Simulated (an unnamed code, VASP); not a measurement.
## One calculation of Mn, two programs

```
Mn
1.0
     4.54677    0.00000    0.00000
     0.00000    4.54677    0.00000
     0.00000    0.00000    4.54677
Mn
8
Direct
  0.00000 0.00000 0.00000
  0.50000 0.50000 0.50000
  0.25000 0.00000 0.50000
  0.75000 0.00000 0.50000
  0.50000 0.25000 0.00000
  0.50000 0.75000 0.00000
  0.00000 0.50000 0.25000
  0.00000 0.50000 0.75000
```

Alike in both runs: task relaxation of cell and atoms; functional BLYP; k mesh 6 × 6 × 6; occupations fermi-dirac, width 0.1 eV; no spin polarisation.

|  | VASP | unnamed code |
| --- | --- | --- |
| version | VASP 6.6.1 | unnamed code |
| potentials or method | VASP PAW PBE potentials, release 64 (Mn_pv) | plane waves (420 eV) with PAW, scalar-relativistic |
| plane-wave cutoff (eV) | 600 | 420 |
| valence electrons in the cell | 104 | 120 |

```csv
,VASP,unnamed code,unnamed code less VASP
relaxed volume (Å³/atom),11.20,11.20,+0.001
relaxed length of the cell vector where the two differ most in proportion (Å),4.475,4.475,+0.0001
```

VASP's potentials were made for PBE, not for BLYP. VASP's potentials hold 104 valence electrons a cell and the unnamed code's 120, so a difference there can come from the potentials and not from the codes.

Cost of the runs:

- unnamed code: 11 s of wall time on 4 threads of an Arm Neoverse V1, started by `dft run input.yaml --threads 4 --pin off --max-ram 8192MiB --backend cpu --events-out ev --progress --plain --runs-dir out`.

Each time is that of a single run on a host shared with other jobs, which can slow it. The unnamed code's time covers its whole relaxation, of 5 steps. The unnamed code was a development build. These times show the scale of the cost.
